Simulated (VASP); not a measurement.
# SnSe2 (P-3m1) in VASP: single point with r2SCANh

Aim: the single point of SnSe2 with r2SCANh.

Everything below comes from runs of VASP 6.6.1. Logs are shortened: lines on timing, memory, paths and dates and some standing lists are left out, and cuts for length are marked.

### Step 1. The cell of the first run

Symmetry: P-3m1, No. 164, trigonal system. Conventional cell: a = 3.825 Å, b = 3.825 Å, c = 6.227 Å, α = 90.00°, β = 90.00°, γ = 120.00°. Within 3.6 Å of Sn (site symmetry -3m) lie 6 Se at 2.71 Å. Within 3.6 Å of Se (site symmetry 3m) lie 3 Sn at 2.71 Å.

### Step 2. Single point, r2SCANh

Contents of POSCAR:

```
SnSe2
1.0
    3.8251491972      0.0000000000      0.0000000000
   -1.9125745986      3.3126763781      0.0000000000
    0.0000000000      0.0000000000      6.2270814759
Sn Se
1 2
Direct
    0.0000000000      0.0000000000      0.0000000000
    0.3333333333      0.6666666667      0.2530781097
    0.6666666667      0.3333333333      0.7469218903
```

Contents of INCAR.step1:

```
PREC     = Accurate       # precision mode
ENCUT    = 440            # plane-wave cutoff, eV
EDIFF    = 1E-5           # SCF threshold, eV
ISMEAR   = 0              # smearing method
SIGMA    = 0.01           # smearing width, eV
LREAL    = F              # projectors in reciprocal space
LASPH    = T              # aspherical terms in the spheres
NELM     = 120            # most SCF steps
ALGO     = Normal         # electronic algorithm
ISIF     = 2              # what is computed and relaxed
LWAVE    = T              # write WAVECAR
LCHARG   = F              # write CHGCAR
GGA      = PE             # functional
NBANDS   = 20             # bands
GGA_COMPAT= F            
KPAR     = 4
```

Contents of INCAR.step2:

```
PREC     = Accurate       # precision mode
ENCUT    = 440            # plane-wave cutoff, eV
EDIFF    = 1E-6           # SCF threshold, eV
ISMEAR   = 0              # smearing method
SIGMA    = 0.01           # smearing width, eV
LREAL    = F              # projectors in reciprocal space
LASPH    = T              # aspherical terms in the spheres
NELM     = 120            # most SCF steps
ALGO     = Normal         # electronic algorithm
ISIF     = 2              # what is computed and relaxed
LWAVE    = F              # write WAVECAR
LCHARG   = F              # write CHGCAR
METAGGA  = R2SCAN         # meta-GGA
LHFCALC  = T              # exact exchange
AEXX     = 0.1            # exact-exchange fraction
LMIXTAU  = T            
PRECFOCK = Normal       
ISTART   = 1            
NBANDS   = 20             # bands
GGA_COMPAT= F            
KPAR     = 4
```

Contents of KPOINTS:

```
regular mesh
0
Gamma
  6 6 4
```

Potentials or basis: VASP PAW PBE potentials, release 64 (Sn_d, Se).

Launch:

```bash
$ cat potpaw_PBE.64/Sn_d/POTCAR potpaw_PBE.64/Se/POTCAR > POTCAR
$ cp INCAR.step1 INCAR
$ mpirun -np 4 vasp_std > vasp.out
$ cp INCAR.step2 INCAR
$ mpirun -np 4 vasp_std > vasp.out
```

OUTCAR:

```text
PREC = Accurate
   ENCUT = 440
   EDIFF = 1E-6
   ISMEAR = 0
   LREAL = F
   LASPH = T
   NELM = 120
   ISIF = 2
   METAGGA = R2SCAN
   LHFCALC = T
   AEXX = 0.1
   PRECFOCK = Normal
   ISTART = 1

 ion  position               nearest neighbor table
   1  0.000  0.000  0.000-   2 2.71   3 2.71   3 2.71   2 2.71   3 2.71   2 2.71
   2  0.333  0.667  0.253-   1 2.71   1 2.71   1 2.71
   3  0.667  0.333  0.747-   1 2.71   1 2.71   1 2.71

  LATTYP: Found a hexagonal cell.
 ALAT       =     3.8251491972
 C/A-ratio  =     1.6279316583

  Lattice vectors:

 A1 = (   3.8251491972,   0.0000000000,   0.0000000000)
 A2 = (  -1.9125745986,   3.3126763781,   0.0000000000)
 A3 = (   0.0000000000,   0.0000000000,   6.2270814759)

Analysis of symmetry for initial positions (statically):
=====================================================================
 Subroutine PRICEL returns:
 Original cell was already a primitive cell.

 Routine SETGRP: Setting up the symmetry group for a
 hexagonal supercell.

 Subroutine GETGRP returns: Found 12 space group operations
 (whereof 12 operations were pure point group operations)
 out of a pool of 24 trial point group operations.

The static configuration has the point symmetry D_3d.

Analysis of symmetry for dynamics (positions and initial velocities):
=====================================================================
 Subroutine PRICEL returns:
 Original cell was already a primitive cell.

 Routine SETGRP: Setting up the symmetry group for a
 hexagonal supercell.

 Subroutine GETGRP returns: Found 12 space group operations
 (whereof 12 operations were pure point group operations)
 out of a pool of 24 trial point group operations.

The dynamic configuration has the point symmetry D_3d.

 Subroutine INISYM returns: Found 12 space group operations
 (whereof 12 operations are pure point group operations),
 and found     1 'primitive' translations

----------------------------------------------------------------------------------------

                                     Primitive cell

  volume of cell :      78.9063

  direct lattice vectors                    reciprocal lattice vectors
     3.825149197  0.000000000  0.000000000     0.261427711  0.150935359  0.000000000
    -1.912574599  3.312676378  0.000000000     0.000000000  0.301870719  0.000000000
     0.000000000  0.000000000  6.227081476     0.000000000  0.000000000  0.160588874

  length of vectors
     3.825149197  3.825149197  6.227081476     0.301870719  0.301870719  0.160588874

  position of ions in fractional coordinates (direct lattice)
     0.000000000  0.000000000  0.000000000
     0.333333333  0.666666667  0.253078110
     0.666666667  0.333333333  0.746921890

  ion indices of the primitive-cell ions
   primitive index   ion index
                 1           1
                 2           2
                 3           3

----------------------------------------------------------------------------------------

 KPOINTS: regular mesh

Automatic generation of k-mesh.
 Grid dimensions read from file:
 generate k-points for:    6    6    4

 Generating k-lattice:

  Cartesian coordinates                     Fractional coordinates (reciprocal lattice)
     0.043571285  0.025155893  0.000000000     0.166666667  0.000000000  0.000000000
     0.000000000  0.050311786  0.000000000     0.000000000  0.166666667  0.000000000
     0.000000000  0.000000000  0.040147218     0.000000000  0.000000000  0.250000000

  Length of vectors
     0.050311786  0.050311786  0.040147218

  Shift w.r.t. Gamma in fractional coordinates (k-lattice)
     0.000000000  0.000000000  0.000000000

 Subroutine IBZKPT returns following result:
 ===========================================

 Found     24 irreducible k-points:

 Following reciprocal coordinates:
            Coordinates               Weight
  0.000000  0.000000  0.000000      1.000000
  0.166667  0.000000  0.000000      6.000000
  0.333333 -0.000000  0.000000      6.000000
  0.500000 -0.000000  0.000000      3.000000
  0.166667  0.166667  0.000000      6.000000
  0.333333  0.166667  0.000000     12.000000
[... 16 lines left out ...]
  0.333333  0.166667  0.500000     12.000000
  0.333333  0.333333  0.500000      2.000000
   k-points           NKPTS =     24   k-points in BZ     NKDIM =    144   number of bands    NBANDS=     20
   number of dos      NEDOS =    301   number of ions     NIONS =      3
   total plane-waves  NPLWV =  37632
   dimension x,y,z NGX =    28 NGY =   28 NGZ =   48
   dimension x,y,z NGXF=    56 NGYF=   56 NGZF=   96
   ions per type =               1   2
   NGX,Y,Z   is equivalent  to a cutoff of  12.17, 12.17, 12.81 a.u.
   NGXF,Y,Z  is equivalent  to a cutoff of  24.34, 24.34, 25.63 a.u.
 SYSTEM =  unknown system
   PREC   = accura    normal or accurate (medium, high low for compatibility)
   ISTART =      1    job   : 0-new  1-cont  2-samecut
   ICHARG =      0    charge: 1-file 2-atom 10-const
   ISPIN  =      1    spin polarized calculation?
   LNONCOLLINEAR =      F non collinear calculations
   LSORBIT =      F    spin-orbit coupling
   LASPH  =      T    aspherical Exc in radial PAW
   ENCUT  =  440.0 eV  32.34 Ry    5.69 a.u.   6.54  6.54 10.65*2*pi/ulx,y,z
   NELM   =    120;   NELMIN=  2; NELMDL=  0     # of ELM steps
   EDIFF  = 0.1E-05   stopping-criterion for ELM
   LREAL  =      F    real-space projection
   EDIFFG = 0.1E-04   stopping-criterion for IOM
   NSW    =      0    number of steps for IOM
   IBRION =     -1    ionic relax: 0-MD 1-quasi-New 2-CG
   NFREE  =      0    steps in history (QN), initial steepest desc. (CG)
   ISIF   =      2    stress and relaxation
   ISYM   =      3    0-nonsym 1-usesym 2-fastsym
   POTIM  = 0.5000    time-step for ionic-motion
   TEBEG  =    0.0;   TEEND  =   0.0 temperature during run
   PSTRESS=    0.0 pullay stress
   NELECT =      26.0000    total number of electrons
   NUPDOWN=      -1.0000    fix difference up-down
   EMIN   =  10.00;   EMAX   =-10.00  energy-range for DOS
   EFERMI =   0.00;   METHOD = LEGACY
   ISMEAR =     0;   SIGMA  =   0.01  broadening in eV -4-tet -1-fermi 0-gaus
   EFERMI_NEDOS =   21; number of points for ismear=-14 and -15
   IALGO  =     38    algorithm
   IMIX   =      1    mixing-type and parameters
     AMIX     =   0.40;   BMIX     =  1.00
     AMIX_MAG =   1.60;   BMIX_MAG =  1.00
  volume/ion in A,a.u.               =      26.30       177.50
  Fermi-wavevector in a.u.,A,eV,Ry     =   1.130738  2.136785 17.395978  1.278568
  Thomas-Fermi vector in A             =   2.267435
   LORBIT       =      0    0 simple, 1 ext, 2 COOP (PROOUT), +10 PAW based schemes
   METAGGA = R2SCAN    functional components
   LHFCALC =     T    Hartree Fock is set to
   PRECFOCK=normal    Normal, Fast or Accurate (Low or Medium for compatibility)
   ENCUT4O =  -1.0   cutoff for four orbital integrals eV
   NKREDX  =     1    reduce k-point grid by
   NKREDY  =     1    reduce k-point grid by
   NKREDZ  =     1    reduce k-point grid by
   AEXX    =    0.1000 exact exchange contribution
   HFSCREEN=    0.0000 screening length (either q_TF or 0.3 A-1)
   HFSCREENC=   0.0000 screening length for correlation (either q_TF or 0.3 A-1)
   ENCUTFOCK=  -1.0 apply spherical cutoff to Coloumb kernel
   IVDW    =     0    specifies the selected vdW correction
   LEPSILON=     F    determine dielectric tensor
   LRPA    =     F    only Hartree local field effects (RPA)
 non-spin polarized calculation
 Gauss-broadening in eV      SIGMA  =   0.01
  energy-cutoff  :      440.00
  volume of cell :       78.91
 maximum number of plane-waves:      1683
 NGX is ok and might be reduce to    28

 number of electron      26.0000000 magnetization

 Free energy of the ion-electron system (eV)
  ---------------------------------------------------
  ext. energy  EPLUGINS =         0.00000000
  ---------------------------------------------------
  free energy    TOTEN  =       -52.14361268 eV

  energy without entropy =      -52.14361268  energy(sigma->0) =      -52.14361268

 E-fermi :   3.3317     XC(G=0):  -9.0574

 val. band max:        3.2875386583   @ k =   0.1667   0.0000   0.2500
 cond. band min:       4.8251400471   @ k =   0.5000  -0.0000   0.5000
 fundamental gap:      1.5376013888
 Fermi energy:         3.3317349375

 k-point     1 :       0.0000    0.0000    0.0000
  band No.  band energies     occupation
      1     -19.3213      2.00000
      2     -19.3213      2.00000
      3     -19.2609      2.00000
      4     -19.2529      2.00000
      5     -19.2529      2.00000
      6     -11.4258      2.00000
[... 12 lines left out ...]
     19      13.5177      0.00000
     20      13.5177      0.00000

 k-point     2 :       0.1667    0.0000    0.0000
  band No.  band energies     occupation
      1     -19.3354      2.00000
      2     -19.3137      2.00000
      3     -19.2594      2.00000
      4     -19.2521      2.00000
      5     -19.2500      2.00000
      6     -11.1402      2.00000
[... 12 lines left out ...]
     19      12.7682      0.00000
     20      13.8210      0.00000

 k-point     3 :       0.3333   -0.0000    0.0000
  band No.  band energies     occupation
      1     -19.3661      2.00000
      2     -19.3039      2.00000
      3     -19.2691      2.00000
      4     -19.2384      2.00000
      5     -19.2351      2.00000
      6     -10.3821      2.00000
[... 12 lines left out ...]
     19      13.5866      0.00000
     20      14.3982      0.00000

 k-point     4 :       0.5000   -0.0000    0.0000
  band No.  band energies     occupation
      1     -19.3819      2.00000
      2     -19.3016      2.00000
      3     -19.2736      2.00000
      4     -19.2299      2.00000
      5     -19.2263      2.00000
      6      -9.7357      2.00000
[... 12 lines left out ...]
     19      14.5524      0.00000
     20      15.2950      0.00000

 k-point     5 :       0.1667    0.1667    0.0000
  band No.  band energies     occupation
      1     -19.3519      2.00000
      2     -19.3117      2.00000
      3     -19.2619      2.00000
      4     -19.2509      2.00000
      5     -19.2357      2.00000
      6     -10.6117      2.00000
[... 12 lines left out ...]
     19      11.4775      0.00000
     20      14.7588      0.00000
[... 353 lines left out ...]
      6      -9.6305      2.00000
[... 12 lines left out ...]
     19      14.1839      0.00000
     20      15.4302      0.00000

 k-point    22 :       0.1667    0.1667    0.5000
  band No.  band energies     occupation
      1     -19.3521      2.00000
      2     -19.3118      2.00000
      3     -19.2619      2.00000
      4     -19.2509      2.00000
      5     -19.2357      2.00000
      6     -10.4384      2.00000
[... 12 lines left out ...]
     19      12.5432      0.00000
     20      13.7320      0.00000

 k-point    23 :       0.3333    0.1667    0.5000
  band No.  band energies     occupation
      1     -19.3672      2.00000
      2     -19.3146      2.00000
      3     -19.2652      2.00000
      4     -19.2399      2.00000
      5     -19.2270      2.00000
      6      -9.6909      2.00000
[... 12 lines left out ...]
     19      12.8576      0.00000
     20      14.3579      0.00000

 k-point    24 :       0.3333    0.3333    0.5000
  band No.  band energies     occupation
      1     -19.3434      2.00000
      2     -19.3434      2.00000
      3     -19.2495      2.00000
      4     -19.2495      2.00000
      5     -19.2292      2.00000
      6      -9.2552      2.00000
[... 12 lines left out ...]
     19      13.7165      0.00000
     20      13.7388      0.00000

------------------------ aborting loop because EDIFF is reached ----------------------------------------

  FORCE on cell =-STRESS in cart. coord.  units (eV):
  Direction    XX          YY          ZZ          XY          YZ          ZX
  --------------------------------------------------------------------------------------
  -------------------------------------------------------------------------------------
  Total        0.1047781      0.1047781     -0.0072686      0.0000000      0.0000000      0.0000000
  in kB        2.1274976      2.1274976     -0.1475878      0.0000000      0.0000000      0.0000000
  external PRESSURE =       1.3691358 kB  Pullay stress =       0.0000000 kB

 VOLUME and BASIS-vectors are now :
 -----------------------------------------------------------------------------
  energy-cutoff  :      440.00
  volume of cell :       78.91
      direct lattice vectors                 reciprocal lattice vectors
     3.825149197  0.000000000  0.000000000     0.261427711  0.150935359  0.000000000
    -1.912574599  3.312676378  0.000000000     0.000000000  0.301870719  0.000000000
     0.000000000  0.000000000  6.227081476     0.000000000  0.000000000  0.160588874

 POSITION                                       TOTAL-FORCE (eV/Angst)
 -----------------------------------------------------------------------------------
      0.00000      0.00000      0.00000        -0.000000      0.000000     -0.000000
     -0.00000      2.20845      1.57594         0.000000      0.000000     -0.173351
      1.91257      1.10423      4.65114        -0.000000      0.000000      0.173351
 -----------------------------------------------------------------------------------
    total drift:                               -0.000000      0.000000     -0.000000

  FREE ENERGIE OF THE ION-ELECTRON SYSTEM (eV)
  ---------------------------------------------------
  free  energy   TOTEN  =       -52.1436126766 eV

  energy  without entropy=      -52.1436126766  energy(sigma->0) =      -52.14361268
```

Run time: 11 min. Hardware: 4 MPI ranks of Intel Xeon 6975P-C (Granite Rapids), shared host; peak memory 0.23 GiB.

Results:

- Free energy: -52.1436 eV
- Pressure: 0.1 GPa
- Largest force: 0.173 eV/Å
- Band gap on the k mesh: 1.54 eV (least direct gap 2.00 eV)

Forces on the atoms (eV/Å):
```
Sn   0.000  0.000  0.000
Se   0.000  0.000 -0.173
Se   0.000  0.000  0.173
```

Caveat: the PAW data sets were made with another functional, which shifts forces and pressure a little; spin-orbit coupling is left out, which moves the levels of the heavy elements. A k mesh can miss the band edges.
